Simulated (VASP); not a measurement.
# Pb (P6_3/mmc) in VASP: further runs

Runs on Pb. Level: PBEsol. Tasks: relaxation of shape and atoms at fixed volume, relaxation of cell and atoms.

Everything below comes from runs of VASP 6.6.1. Logs are shortened: lines on timing, memory, paths and dates and some standing lists are left out, and cuts for length are marked.

### 1 The cell of the first run

Symmetry: P6_3/mmc, No. 194, hexagonal system. The conventional cell has a = 3.365 Å, b = 3.365 Å, c = 5.550 Å, α = 90.00°, β = 90.00°, γ = 120.00°. Pb (site symmetry -6m2) has 12 Pb at 3.36 to 3.39 Å within 4.4 Å.

This isn't the form of Pb at room conditions, which is fcc.

### 2 Relaxation of shape and atoms at fixed volume, PBEsol (27.21 Å³/atom)

File INCAR:

```
ALGO     = Fast           # electronic algorithm
EDIFF    = 1E-6           # SCF threshold, eV
EDIFFG   = -0.01          # ionic threshold
ENCUT    = 600            # plane-wave cutoff, eV
GGA      = PS             # functional
IBRION   = 2              # ionic algorithm
ISIF     = 4              # what is computed and relaxed
ISMEAR   = 0              # smearing method
LASPH    = True           # aspherical terms in the spheres
LCHARG   = False          # write CHGCAR
LREAL    = False          # projectors in reciprocal space
LWAVE    = False          # write WAVECAR
NELM     = 80             # most SCF steps
NSW      = 50             # ionic steps
PREC     = Accurate       # precision mode
SIGMA    = 0.1            # smearing width, eV
```

File KPOINTS:

```
k-points
0
Gamma
  15 15 8
```

File POSCAR:

```
Pb
1.0
    3.3647090913      0.0000000000      0.0000000000
   -1.6823545456      2.9139235494      0.0000000000
    0.0000000000      0.0000000000      5.5499699187
Pb
2
Direct
    0.3333333333      0.6666666667      0.2500000000
    0.6666666667      0.3333333333      0.7500000000
```

Potentials or basis: VASP PAW PBE potentials, release 64 (Pb_d).

The run is started by

```console
> cat potpaw_PBE.64/Pb_d/POTCAR > POTCAR
> mpirun -np 1 vasp_std > vasp.out
```

OUTCAR:

```text
EDIFF = 1E-6
   EDIFFG = -0.01
   ENCUT = 600
   GGA = PS
   IBRION = 2
   ISIF = 4
   ISMEAR = 0
   LASPH = True
   LREAL = False
   NELM = 80
   NSW = 50
   PREC = Accurate

 ion  position               nearest neighbor table
   1  0.333  0.667  0.250-   2 3.39   2 3.39   2 3.39   2 3.39   2 3.39   2 3.39
   2  0.667  0.333  0.750-   1 3.39   1 3.39   1 3.39   1 3.39   1 3.39   1 3.39

  LATTYP: Found a hexagonal cell.
 ALAT       =     3.3647090913
 C/A-ratio  =     1.6494650111

  Lattice vectors:

 A1 = (   3.3647090913,   0.0000000000,   0.0000000000)
 A2 = (  -1.6823545456,   2.9139235494,   0.0000000000)
 A3 = (   0.0000000000,   0.0000000000,   5.5499699187)

Analysis of symmetry for initial positions (statically):
=====================================================================
 Subroutine PRICEL returns:
 Original cell was already a primitive cell.

 Routine SETGRP: Setting up the symmetry group for a
 hexagonal supercell.

 Subroutine GETGRP returns: Found 24 space group operations
 (whereof 12 operations were pure point group operations)
 out of a pool of 24 trial point group operations.

The static configuration has the point symmetry D_3d.
 The point group associated with its full space group is D_6h.

Analysis of symmetry for dynamics (positions and initial velocities):
=====================================================================
 Subroutine PRICEL returns:
 Original cell was already a primitive cell.

 Routine SETGRP: Setting up the symmetry group for a
 hexagonal supercell.

 Subroutine GETGRP returns: Found 24 space group operations
 (whereof 12 operations were pure point group operations)
 out of a pool of 24 trial point group operations.

The dynamic configuration has the point symmetry D_3d.
 The point group associated with its full space group is D_6h.

 Subroutine INISYM returns: Found 24 space group operations
 (whereof 12 operations are pure point group operations),
 and found     1 'primitive' translations

----------------------------------------------------------------------------------------

                                     Primitive cell

  volume of cell :      54.4147
[... 147 lines left out ...]
  -------------------------------------------------------------------------------------
  Total        1.9080881      1.9080881      1.9681402      0.0000000      0.0000000     -0.0000000
  in kB       56.1814187     56.1814187     57.9495812      0.0000000      0.0000000     -0.0000000
  external PRESSURE =      56.7708062 kB  Pullay stress =       0.0000000 kB

 VOLUME and BASIS-vectors are now :
 -----------------------------------------------------------------------------
  energy-cutoff  :      600.00
  volume of cell :       54.41
      direct lattice vectors                 reciprocal lattice vectors
     3.364709091  0.000000000  0.000000000     0.297202514  0.171589951  0.000000000
    -1.682354546  2.913923549  0.000000000     0.000000000  0.343179903  0.000000000
     0.000000000  0.000000000  5.549969919     0.000000000  0.000000000  0.180181157

 POSITION                                       TOTAL-FORCE (eV/Angst)
 -----------------------------------------------------------------------------------
     -0.00000      1.94262      1.38749        -0.000000      0.000000      0.000000
      1.68235      0.97131      4.16248         0.000000      0.000000      0.000000
 -----------------------------------------------------------------------------------
    total drift:                               -0.000000      0.000000      0.000000

  FREE ENERGIE OF THE ION-ELECTRON SYSTEM (eV)
  ---------------------------------------------------
  free  energy   TOTEN  =        -7.8981330203 eV

  energy  without entropy=       -7.8941645967  energy(sigma->0) =       -7.89614881

--------------------------------------- Ionic step        2  -------------------------------------------

 number of electron      27.9999999 magnetization

 Free energy of the ion-electron system (eV)
  ---------------------------------------------------
  ext. energy  EPLUGINS =         0.00000000
  ---------------------------------------------------
  free energy    TOTEN  =        -7.89819803 eV

  energy without entropy =       -7.89417093  energy(sigma->0) =       -7.89618448

 E-fermi :   8.3612     XC(G=0): -10.8749

 val. band max:        8.3607372197   @ k =   0.4667   0.0667   0.1250
 cond. band min:       8.3946691885   @ k =   0.4000   0.2000   0.0000
 fundamental gap:      0.0339319689
 Fermi energy:         8.3612024365

 k-point     1 :       0.0000    0.0000    0.0000
  band No.  band energies     occupation
      1      -8.7829      2.00000
      2      -8.7244      2.00000
      3      -8.6919      2.00000
      4      -8.6919      2.00000
      5      -8.6625      2.00000
      6      -8.6625      2.00000
[... 481 lines left out ...]
      5      -8.5741      2.00000
      6      -8.5316      2.00000
[... 10 lines left out ...]
     17      10.2189      0.00000
     18      11.0655      0.00000

 [... further k-points ...]

------------------------ aborting loop because EDIFF is reached ----------------------------------------

  FORCE on cell =-STRESS in cart. coord.  units (eV):
  Direction    XX          YY          ZZ          XY          YZ          ZX
  --------------------------------------------------------------------------------------
  -------------------------------------------------------------------------------------
  Total        1.9210715      1.9210715      1.9330334      0.0000000      0.0000000      0.0000000
  in kB       56.5637009     56.5637009     56.9159033      0.0000000      0.0000000      0.0000000
  external PRESSURE =      56.6811017 kB  Pullay stress =       0.0000000 kB

 VOLUME and BASIS-vectors are now :
 -----------------------------------------------------------------------------
  energy-cutoff  :      600.00
  volume of cell :       54.41
      direct lattice vectors                 reciprocal lattice vectors
     3.363085242  0.000000000 -0.000000000     0.297346017  0.171672803  0.000000000
    -1.681542621  2.912517254  0.000000000    -0.000000000  0.343345605 -0.000000000
    -0.000000000  0.000000000  5.555330765     0.000000000 -0.000000000  0.180007284

 POSITION                                       TOTAL-FORCE (eV/Angst)
 -----------------------------------------------------------------------------------
     -0.00000      1.94168      1.38883        -0.000000     -0.000000      0.000000
      1.68154      0.97084      4.16650         0.000000      0.000000      0.000000
 -----------------------------------------------------------------------------------
    total drift:                               -0.000000      0.000000      0.000000

  FREE ENERGIE OF THE ION-ELECTRON SYSTEM (eV)
  ---------------------------------------------------
  free  energy   TOTEN  =        -7.8981980286 eV

  energy  without entropy=       -7.8941709293  energy(sigma->0) =       -7.89618448

 reached required accuracy - stopping structural energy minimisation
```

OSZICAR:

```text
N       E                     dE             d eps       ncg     rms          rms(c)
DAV:   1     0.293274352292E+03    0.29327E+03   -0.15960E+04  4868   0.217E+03
DAV:   2     0.110100002081E+02   -0.28226E+03   -0.27894E+03  4868   0.460E+02
DAV:   3    -0.740629445739E+01   -0.18416E+02   -0.18176E+02  6042   0.149E+02
[... 12 lines left out ...]
DAV:   1    -0.789850994333E+01   -0.37725E-03   -0.13254E-02  5656   0.106E+00    0.775E-02
RMM:   2    -0.789830429604E+01    0.20565E-03   -0.38153E-04  4861   0.218E-01    0.467E-02
RMM:   3    -0.789819530481E+01    0.10899E-03   -0.18905E-04  4861   0.131E-01    0.576E-03
RMM:   4    -0.789819729741E+01   -0.19926E-05   -0.34172E-05  5513   0.787E-02    0.247E-03
RMM:   5    -0.789819802857E+01   -0.73116E-06   -0.97116E-06  4558   0.299E-02
   2 F= -.78981980E+01 E0= -.78961845E+01  d E =-.650082E-04
```

It took 3.1 min on 1 thread of Intel Xeon Platinum 8488C (Sapphire Rapids), shared host; peak memory 0.28 GiB.

Results:

```yaml
Free_energy: -7.8982 eV
Energy_gained_by_relaxing: 0.0 meV/atom
Ionic_steps: 2
Pressure_after_relaxing: 5.7 GPa
Band_gap_on_the_k_mesh: zero (bands 14 and 15 overlap by 8.75 eV)
```

Final structure:
```
CELL_PARAMETERS angstrom
3.36309 0.00000 0.00000
-1.68154 2.91252 0.00000
0.00000 0.00000 5.55533
ATOMIC_POSITIONS crystal
Pb 0.33333 0.66667 0.25000
Pb 0.66667 0.33333 0.75000
```

Levels at points of the mesh, in eV from the Fermi level:
| k point | band 12 | band 13 | band 14 | band 15 | band 16 | band 17 |
| --- | --- | --- | --- | --- | --- | --- |
| (0.00, 0.00, 0.00) | -8.34 | -4.79 | 6.35 | 6.35 | 8.19 | 8.34 |
| (0.00, 0.00, 0.50) | -11.21 | 0.79 | 0.79 | 7.29 | 7.29 | 7.29 |

Caveat: the PAW data sets were made with another functional, which shifts forces and pressure a little; spin-orbit coupling is left out, which moves the levels of the heavy elements.

### 3 Relaxation of shape and atoms at fixed volume, PBEsol (28.10 Å³/atom)

This run uses another cell than the first one, of 28.10 Å³/atom.

File INCAR:

```
SYSTEM = Pb
PREC = Accurate
ENCUT = 600
EDIFF = 1E-6
ISMEAR = 0
SIGMA = 0.1
LREAL = .False.
LASPH = .True.
NELM = 80
ALGO = Fast
ISIF = 4
LWAVE = .False.
LCHARG = .False.
GGA = PS
IBRION = 2
NSW = 50
EDIFFG = -0.01
```

File KPOINTS:

```
Automatic mesh
0
Gamma
  15 15 8
  0 0 0
```

File POSCAR:

```
Pb
1.0
    3.4012848817      0.0000000000      0.0000000000
   -1.7006424408      2.9455991131      0.0000000000
    0.0000000000      0.0000000000      5.6103004053
Pb
2
Direct
    0.3333333333      0.6666666667      0.2500000000
    0.6666666667      0.3333333333      0.7500000000
```

Potentials or basis: VASP PAW PBE potentials, release 64 (Pb_d).

The run is started by

```console
> cat potpaw_PBE.64/Pb_d/POTCAR > POTCAR
> mpirun -np 1 vasp_std > vasp.out
```

OUTCAR:

```text
SYSTEM = Pb
   PREC = Accurate
   ENCUT = 600
   EDIFF = 1E-6
   ISMEAR = 0
   LREAL = .False.
   LASPH = .True.
   NELM = 80
   ISIF = 4
   GGA = PS
   IBRION = 2
   NSW = 50
   EDIFFG = -0.01

 ion  position               nearest neighbor table
   1  0.333  0.667  0.250-   2 3.42   2 3.42   2 3.42   2 3.42   2 3.42   2 3.42
   2  0.667  0.333  0.750-   1 3.42   1 3.42   1 3.42   1 3.42   1 3.42   1 3.42

  LATTYP: Found a hexagonal cell.
 ALAT       =     3.4012848817
 C/A-ratio  =     1.6494650111

  Lattice vectors:

 A1 = (   3.4012848817,   0.0000000000,   0.0000000000)
 A2 = (  -1.7006424408,   2.9455991131,   0.0000000000)
 A3 = (   0.0000000000,   0.0000000000,   5.6103004053)

Analysis of symmetry for initial positions (statically):
=====================================================================
 Subroutine PRICEL returns:
 Original cell was already a primitive cell.

 Routine SETGRP: Setting up the symmetry group for a
 hexagonal supercell.

 Subroutine GETGRP returns: Found 24 space group operations
 (whereof 12 operations were pure point group operations)
 out of a pool of 24 trial point group operations.

The static configuration has the point symmetry D_3d.
 The point group associated with its full space group is D_6h.

Analysis of symmetry for dynamics (positions and initial velocities):
=====================================================================
 Subroutine PRICEL returns:
 Original cell was already a primitive cell.

 Routine SETGRP: Setting up the symmetry group for a
 hexagonal supercell.

 Subroutine GETGRP returns: Found 24 space group operations
 (whereof 12 operations were pure point group operations)
 out of a pool of 24 trial point group operations.

The dynamic configuration has the point symmetry D_3d.
 The point group associated with its full space group is D_6h.

 Subroutine INISYM returns: Found 24 space group operations
 (whereof 12 operations are pure point group operations),
 and found     1 'primitive' translations

----------------------------------------------------------------------------------------

                                     Primitive cell

  volume of cell :      56.2086

  direct lattice vectors                    reciprocal lattice vectors
     3.401284882  0.000000000  0.000000000     0.294006540  0.169744755  0.000000000
    -1.700642441  2.945599113  0.000000000     0.000000000  0.339489510  0.000000000
     0.000000000  0.000000000  5.610300405     0.000000000  0.000000000  0.178243575

  length of vectors
     3.401284882  3.401284882  5.610300405     0.339489510  0.339489510  0.178243575
[... 105 lines left out ...]
   LORBIT       =      0    0 simple, 1 ext, 2 COOP (PROOUT), +10 PAW based schemes
   GGA     = PS    functional components
   LHFCALC =     F    Hartree Fock is set to
   AEXX    =    0.0000 exact exchange contribution
   IVDW    =     0    specifies the selected vdW correction
   LEPSILON=     F    determine dielectric tensor
   LRPA    =     F    only Hartree local field effects (RPA)
 conjugate gradient relaxation of ions
 non-spin polarized calculation
 RMM-DIIS sequential band-by-band and
 Gauss-broadening in eV      SIGMA  =   0.10
  energy-cutoff  :      600.00
  volume of cell :       56.21
 maximum number of plane-waves:      1906
 NGX is ok and might be reduce to    28

--------------------------------------- Ionic step        1  -------------------------------------------

 number of electron      27.9999998 magnetization

 Free energy of the ion-electron system (eV)
  ---------------------------------------------------
  ext. energy  EPLUGINS =         0.00000000
  ---------------------------------------------------
  free energy    TOTEN  =        -7.94907430 eV

  energy without entropy =       -7.94582226  energy(sigma->0) =       -7.94744828

------------------------ aborting loop because EDIFF is reached ----------------------------------------

  FORCE on cell =-STRESS in cart. coord.  units (eV):
  Direction    XX          YY          ZZ          XY          YZ          ZX
  --------------------------------------------------------------------------------------
  -------------------------------------------------------------------------------------
  Total        1.2044318      1.2044318      1.2359160      0.0000000      0.0000000      0.0000000
  in kB       34.3312828     34.3312828     35.2287115      0.0000000      0.0000000      0.0000000
  external PRESSURE =      34.6304257 kB  Pullay stress =       0.0000000 kB

 VOLUME and BASIS-vectors are now :
 -----------------------------------------------------------------------------
  energy-cutoff  :      600.00
  volume of cell :       56.21
      direct lattice vectors                 reciprocal lattice vectors
     3.401284882  0.000000000  0.000000000     0.294006540  0.169744755  0.000000000
    -1.700642441  2.945599113  0.000000000     0.000000000  0.339489510  0.000000000
     0.000000000  0.000000000  5.610300405     0.000000000  0.000000000  0.178243575

 POSITION                                       TOTAL-FORCE (eV/Angst)
 -----------------------------------------------------------------------------------
     -0.00000      1.96373      1.40258         0.000000     -0.000000      0.000000
      1.70064      0.98187      4.20773        -0.000000      0.000000      0.000000
 -----------------------------------------------------------------------------------
    total drift:                               -0.000000      0.000000     -0.000000

  FREE ENERGIE OF THE ION-ELECTRON SYSTEM (eV)
  ---------------------------------------------------
  free  energy   TOTEN  =        -7.9490743001 eV

  energy  without entropy=       -7.9458222562  energy(sigma->0) =       -7.94744828

--------------------------------------- Ionic step        2  -------------------------------------------

 number of electron      27.9999998 magnetization

 Free energy of the ion-electron system (eV)
  ---------------------------------------------------
  ext. energy  EPLUGINS =         0.00000000
  ---------------------------------------------------
  free energy    TOTEN  =        -7.94911383 eV

  energy without entropy =       -7.94585501  energy(sigma->0) =       -7.94748442

 E-fermi :   7.9446     XC(G=0): -10.7132

 val. band max:        7.8896000181   @ k =   0.2667  -0.0000   0.5000
 cond. band min:       7.9613873182   @ k =   0.4000   0.2000   0.5000
 fundamental gap:      0.0717873001
 Fermi energy:         7.9446220236

 k-point     1 :       0.0000    0.0000    0.0000
  band No.  band energies     occupation
      1      -9.1309      2.00000
      2      -9.0842      2.00000
      3      -9.0543      2.00000
      4      -9.0543      2.00000
      5      -9.0279      2.00000
      6      -9.0279      2.00000
[... 481 lines left out ...]
      5      -8.9456      2.00000
      6      -8.9077      2.00000
[... 10 lines left out ...]
     17       9.7925      0.00000
     18      10.5803      0.00000

 [... further k-points ...]

------------------------ aborting loop because EDIFF is reached ----------------------------------------

  FORCE on cell =-STRESS in cart. coord.  units (eV):
  Direction    XX          YY          ZZ          XY          YZ          ZX
  --------------------------------------------------------------------------------------
  -------------------------------------------------------------------------------------
  Total        1.2067593      1.2067593      1.2192093      0.0000000      0.0000000      0.0000000
  in kB       34.3976267     34.3976267     34.7525016      0.0000000      0.0000000      0.0000000
  external PRESSURE =      34.5159184 kB  Pullay stress =       0.0000000 kB

 VOLUME and BASIS-vectors are now :
 -----------------------------------------------------------------------------
  energy-cutoff  :      600.00
  volume of cell :       56.21
      direct lattice vectors                 reciprocal lattice vectors
     3.400424076  0.000000000  0.000000000     0.294080967  0.169787725  0.000000000
    -1.700212038  2.944853633  0.000000000    -0.000000000  0.339575451  0.000000000
     0.000000000  0.000000000  5.613141222     0.000000000  0.000000000  0.178153366

 POSITION                                       TOTAL-FORCE (eV/Angst)
 -----------------------------------------------------------------------------------
     -0.00000      1.96324      1.40329         0.000000     -0.000000      0.000000
      1.70021      0.98162      4.20986        -0.000000      0.000000      0.000000
 -----------------------------------------------------------------------------------
    total drift:                               -0.000000      0.000000     -0.000000

  FREE ENERGIE OF THE ION-ELECTRON SYSTEM (eV)
  ---------------------------------------------------
  free  energy   TOTEN  =        -7.9491138329 eV

  energy  without entropy=       -7.9458550090  energy(sigma->0) =       -7.94748442

 reached required accuracy - stopping structural energy minimisation
```

Run time: 3.7 min. Hardware: 1 thread of Intel Xeon Platinum 8488C (Sapphire Rapids), shared host; peak memory 0.28 GiB.

What came out:

* Free energy: -7.9491 eV
* Energy gained by relaxing: 0.0 meV/atom
* Ionic steps: 2
* Pressure after relaxing: 3.5 GPa
* Band gap on the k mesh: zero (bands 14 and 15 overlap by 8.44 eV)

Final structure:
```
CELL_PARAMETERS angstrom
3.40042 0.00000 0.00000
-1.70021 2.94485 0.00000
0.00000 0.00000 5.61314
ATOMIC_POSITIONS crystal
Pb 0.33333 0.66667 0.25000
Pb 0.66667 0.33333 0.75000
```

Caveat: the PAW data sets were made with another functional, which shifts forces and pressure a little; spin-orbit coupling is left out, which moves the levels of the heavy elements.

(Continued in part 2 of 2.)

The gap in the log of VASP goes by the Fermi energy; the results here count the filled bands.